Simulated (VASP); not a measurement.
A run of VASP 6.6.1 is set up as follows.

INCAR

```
SYSTEM = CsI
PREC = Accurate ; ENCUT = 500
EDIFF = 1E-6 ; ISMEAR = -1
SIGMA = 0.03 ; LREAL = .FALSE.
LASPH = .TRUE. ; NELM = 120
ALGO = Normal ; ISIF = 2
LWAVE = .FALSE. ; LCHARG = .TRUE.
GGA = PE ; LELF = .TRUE.
LVHAR = .TRUE. ; NBANDS = 15
GGA_COMPAT = .FALSE.
```

Contents of KPOINTS:

```
regular mesh
0
G
  6 6 6
  0 0 0
```

File POSCAR:

```
CsI
1.0
    0.0000000000      3.8388806452      3.8388806452
    3.8388806452      0.0000000000      3.8388806452
    3.8388806452      3.8388806452      0.0000000000
Cs I
1 1
Direct
    0.0000000000      0.0000000000      0.0000000000
    0.5000000000      0.5000000000      0.5000000000
```

Potentials or basis: VASP PAW PBE potentials, release 64 (Cs_sv, I).

The run is started by

```sh
$ cat potpaw_PBE.64/Cs_sv/POTCAR potpaw_PBE.64/I/POTCAR > POTCAR
$ mpirun -np 1 vasp_std > vasp.out
```

Problem. Estimate the pressure.

Solution. 0.7 GPa.

Problem. What does it give for the band gap on the k mesh?

Solution. 4.00 eV.

Caveat: spin-orbit coupling is left out, which moves the levels of the heavy elements. A k mesh can miss the band edges.

Timing: the PBE single point behind this (2 atoms in its input) took 28 s (wall time) on one MPI rank of AMD EPYC 7R43 (Zen 3). The host was shared, so the time is rough.
